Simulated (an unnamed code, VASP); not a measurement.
**One calculation of AgBr, two programs**

```xyz
2
Lattice="0.0000 2.8572 2.8861 2.8572 0.0000 2.8861 2.8572 2.8572 0.0000" Properties=species:S:1:pos:R:3 pbc="T T T"
Ag    2.8572    2.8572    2.8861
Br    0.0000    0.0000    0.0000
```

Change from the starting cell: equal xx and yy strain of -1 %, crystal datasets.

Alike in both runs: task electric field gradients; functional LDA; k mesh 7 × 7 × 7; occupations fermi-dirac, width 0.03 eV; no spin polarisation.

```csv
,VASP,unnamed code
version,VASP 6.6.1,unnamed code
potentials or method,"VASP PAW LDA potentials, release 64 (Ag, Br), cutoff 400 eV","all-electron PAW with datasets made for the crystal, scalar-relativistic"
```

The unnamed code gave:

- pressure (GPa): -4.1
- traceless stress, the component that is largest in VASP (GPa): -0.13
- size of Vzz on the site where it differs most (V/Å²): 4.4

Estimate VASP's values.

pressure (GPa): -4.2; traceless stress, the component that is largest in VASP (GPa): -0.14; size of Vzz on the site where it differs most (V/Å²): 5.9.

LDA's correlation is that of Perdew and Zunger in VASP and of Perdew and Wang (1992) in the unnamed code. The unnamed code ran all-electron here, and VASP with PAW potentials.

Time and hardware:

- unnamed code: 4.3 s of wall time on 1 thread of an Arm Neoverse V2, started by `dft run input.yaml --threads 1 --pin off --max-ram 3072MiB --backend cpu --events-out ev --progress --plain --runs-dir out`.

Each time is that of a single run on a host shared with other jobs, which can slow it. A time includes anything else that the run computed. The unnamed code was a development build.
